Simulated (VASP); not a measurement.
Write the native input for VASP 6.6.1 that does the following.

```
Task                   : single point
Functional             : PBE
Potentials or basis    : VASP PAW PBE potentials, release 64 (Be, Al)
Cutoff                 : 520 eV
k mesh                 : 18 × 18 × 6
Occupations            : gaussian, width 0.1 eV
Spin                   : no spin polarisation
Dipole correction      : no
Further INCAR settings : ALGO = Normal; EDIFF = 1e-06; NBANDS = 14
```

The structure of BeAl3 lies in POSCAR:

```
BeAl3
1.0
    2.7804869716      0.0000000000      0.0000000000
   -1.3902434858      2.4079723523      0.0000000000
    0.0000000000      0.0000000000      8.7796617918
Be Al
1 3
Direct
    0.3333333333      0.6666666667      0.5000000000
    0.0000000000      0.0000000000      0.7242718231
    0.3333333333      0.6666666667      0.0000000000
    0.0000000000      0.0000000000      0.2757281769
```

The cell was generated, and may not be a known phase.

The input as run:

INCAR

```
SYSTEM = BeAl3
  PREC = Accurate
  ENCUT = 520
  EDIFF = 1E-6
  ISMEAR = 0
  SIGMA = 0.1
  LREAL = .False.
  LASPH = .True.
  NELM = 80
  ALGO = Normal
  ISIF = 2
  LWAVE = .False.
  LCHARG = .False.
  GGA = PE
  NBANDS = 14
```

KPOINTS

```
Automatic mesh
0
Gamma
  18 18 6
  0 0 0
```

Potentials or basis: VASP PAW PBE potentials, release 64 (Be, Al).

Run with:

```sh
$ cat potpaw_PBE.64/Be/POTCAR potpaw_PBE.64/Al/POTCAR > POTCAR
$ mpirun -np 1 vasp_std > vasp.out
```

It gave:

```json
{
 "Pressure": "0.0 GPa",
 "Band gap on the k mesh": "zero (an odd number of electrons rules out a gap without spin polarisation)"
}
```

Run time: 110 s on 1 thread of Oxide Virtual Turin-like Processor, with other jobs on the host, peak memory 0.22 GiB.
